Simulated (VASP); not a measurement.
A run of VASP 6.6.1 is set up as follows.

The input INCAR:

```
PREC = Accurate
ENCUT = 500
EDIFF = 1E-7
ISMEAR = 0
SIGMA = 0.1
LREAL = F
LASPH = T
NELM = 120
ALGO = Normal
ISIF = 3
LWAVE = F
LCHARG = F
GGA = PE
IBRION = 2
NSW = 100
EDIFFG = -0.01
GGA_COMPAT = F
NELMIN = 4
```

KPOINTS

```
Automatic mesh
0
Gamma
  16 16 16
```

File POSCAR:

```
B3Rh
1.0
    0.0000000000      2.5728481940      2.5728481940
    2.5728481940      0.0000000000      2.5728481940
    2.5728481940      2.5728481940      0.0000000000
B Rh
3 1
Direct
    0.2500000000      0.2500000000      0.2500000000
    0.7500000000      0.7500000000      0.7500000000
    0.5000000000      0.5000000000      0.5000000000
    0.0000000000      0.0000000000      0.0000000000
```

Potentials or basis: VASP PAW PBE potentials, release 64 (B, Rh_pv).

The run is started by

```sh
$ cat potpaw_PBE.64/B/POTCAR potpaw_PBE.64/Rh_pv/POTCAR > POTCAR
$ mpirun -np 1 vasp_std > vasp.out
```

Estimate the space group after relaxing (to 0.1 Å).

Fm-3m (No. 225).

Estimate the relaxed cell.

a = 3.630 Å, b = 3.630 Å, c = 3.630 Å, α = 60.00°, β = 60.00°, γ = 60.00°.

Predict the relaxed volume.

8.46 Å³/atom.

Final structure:
```xyz
4
Lattice="0.0000 2.5669 2.5669 2.5669 0.0000 2.5669 2.5669 2.5669 0.0000" Properties=species:S:1:pos:R:3 pbc="T T T"
B     1.2835    1.2835    1.2835
B     3.8504    3.8504    3.8504
B     2.5669    2.5669    2.5669
Rh    0.0000    0.0000    0.0000
```

Run time: the PBE cell relaxation behind this (4 atoms in its input) needed 4.3 min on one MPI rank of Intel Xeon 8481C. The host was shared with other jobs, which can slow a run.
